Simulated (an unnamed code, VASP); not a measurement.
## Two plane-wave programs on Mo

POSCAR

```
Mo
1.0
    2.9406736770      0.0000000000      0.0000000000
   -1.4703368385      2.5466981085      0.0000000000
    0.0000000000      0.0000000000      2.5551807000
Mo
1
Direct
    0.0000000000      0.0000000000      0.5000000000
```

Contents of INCAR.step1:

```
SYSTEM = Mo
ALGO = Normal ; EDIFF = 1E-4
ENCUT = 520 ; GGA = PE
ISMEAR = 0 ; LASPH = .True.
LCHARG = .False. ; LREAL = .False.
LWAVE = .True. ; NBANDS = 13
NELM = 80 ; PREC = Accurate
SIGMA = 0.15
```

Contents of INCAR.step2:

```
SYSTEM = Mo
ALGO = Normal ; EDIFF = 1E-6
ENCUT = 520 ; ISIF = 2
ISMEAR = 0 ; ISTART = 1
LASPH = .True. ; LCHARG = .True.
LELF = .True. ; LMIXTAU = .True.
LREAL = .False. ; LVHAR = .True.
LWAVE = .False. ; METAGGA = R2SCAN
NBANDS = 13 ; NELM = 80
PREC = Accurate ; SIGMA = 0.15
```

Contents of KPOINTS:

```
k-points
0
Gamma
  18 18 18
  0 0 0
```

Input for the unnamed code:

```yaml
crystal:
  lattice:
    - [2.940673677, 0.0, 0.0]
    - [-1.4703368385, 2.5466981085, 0.0]
    - [0.0, 0.0, 2.5551807]
  atoms:
    - { symbol: Mo, position: [0.0, 0.0, 0.5] }
basis:
  ecutwfc: 500
kpoints:
  mp_grid: { grid: [18, 18, 18] }
hamiltonian:
  xc: r2scan
scf:
  occupations: { method: gaussian, width: 0.15 }
output:
  forces: true
  stress: true
  eigenvalues: true
```

Change from the starting cell: strain +0.0750 x Voigt [1, 1, 0, 0, 0, 0], atoms carried along.

Alike in both runs: task single point; functional r2SCAN; k mesh 18 × 18 × 18; occupations gaussian, width 0.15 eV; no spin polarisation.

|  | VASP | unnamed code |
| --- | --- | --- |
| version | VASP 6.6.1 | unnamed code |
| potentials or method | VASP PAW PBE potentials, release 64 (Mo_sv) | scalar-relativistic, plane waves, PAW |
| plane-wave cutoff (eV) | 520 | 500 |
| valence electrons in the cell | 14 | 14 |

The unnamed code gave:

- gap on the k mesh at the Fermi level (eV): none
- pressure (GPa): -22.9
- traceless stress, the component that is largest in VASP (GPa): 5.15

Problem. Estimate VASP's values.

Solution. gap on the k mesh at the Fermi level (eV): none; pressure (GPa): -22.3; traceless stress, the component that is largest in VASP (GPa): 5.50.

VASP's potentials were made for PBE, not for r2SCAN. A gap of «none» marks a metal or a gap that the smearing closes. With one functional, cell and mesh, what is left measures potentials, basis and numerics.

How long it took:

|  | unnamed code | VASP |
| --- | --- | --- |
| wall time | 14 s | not given |
| run on | 1 thread | 1 core |
| processor | AMD EPYC 7R43 (Zen 3) | AMD EPYC 9R45 (Zen 5) |
| launch command | `dft run input.yaml --threads 1 --pin off --max-ram 2560MiB --backend cpu --events-out ev --progress --plain --runs-dir out` | `mpirun -np 1 vasp_std > vasp.out` |

Each time is that of a single run on a shared host, so it is rough. A time includes anything else that the run computed. The unnamed code was a development build.
